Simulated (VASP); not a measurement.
Zr3Si2F: single point with PBE

Zr3Si2F:

```
Zr Si F
1.0
     2.85860    0.00000    0.00000
     0.00000    2.85860    0.00000
     0.00000    0.00000   13.39532
Zr Si F
3 2 1
Direct
  0.00000 0.00000 0.35582
  0.00000 0.00000 0.64418
  0.50000 0.50000 0.00000
  0.50000 0.00000 0.18133
  0.00000 0.50000 0.81867
  0.50000 0.50000 0.50000
```

The cell was generated, and may not be a known phase.

```json
{
  "Program": "VASP 6.6.1",
  "Task": "single point",
  "Functional": "PBE",
  "Potentials or basis": "VASP PAW PBE potentials, release 64 (Zr_sv, Si, F)",
  "Cutoff": "520 eV",
  "k mesh": "14 × 14 × 4",
  "Occupations": "gaussian, width 0.1 eV",
  "Spin": "no spin polarisation"
}
```

```yaml
Pressure: 0.0 GPa
Largest_force: 0.006 eV/Å
Band_gap_on_the_k_mesh: zero (an odd number of electrons rules out a gap without spin polarisation)
```

Forces on the atoms (eV/Å):
```
Zr   0.000  0.000 -0.006
Zr   0.000  0.000  0.006
Zr   0.000  0.000  0.000
Si   0.000  0.000  0.002
Si   0.000  0.000 -0.002
F    0.000  0.000  0.000
```

Levels at points of the mesh, in eV from the Fermi level:
```csv
k point,band 23,band 24,band 25,band 26,band 27,band 28,band 29,band 30
"(0.00, 0.00, 0.00)",-1.85,-1.62,-1.36,-1.03,0.60,2.97,2.97,3.31
"(0.50, 0.00, 0.00)",-1.10,-0.87,-0.58,-0.17,0.55,1.64,2.53,2.70
"(0.50, 0.50, 0.00)",-1.56,-1.27,-1.27,-1.17,-0.44,-0.06,-0.06,1.93
"(0.00, 0.00, 0.50)",-1.87,-1.68,-1.20,-1.17,0.69,3.00,3.00,3.26
"(0.50, 0.00, 0.50)",-1.15,-0.91,-0.61,-0.36,0.69,2.14,2.53,2.70
"(0.50, 0.50, 0.50)",-1.31,-1.31,-1.19,-1.02,-0.70,0.06,0.06,1.74
```

Wall time 3 min on 1 thread of Intel(R) Xeon(R) 6975P-C (Granite Rapids), on a shared host, peak memory 0.47 GiB.

Caveat: an odd number of electrons without spin polarisation forces a metal; a magnetic or distorted state may lie lower.
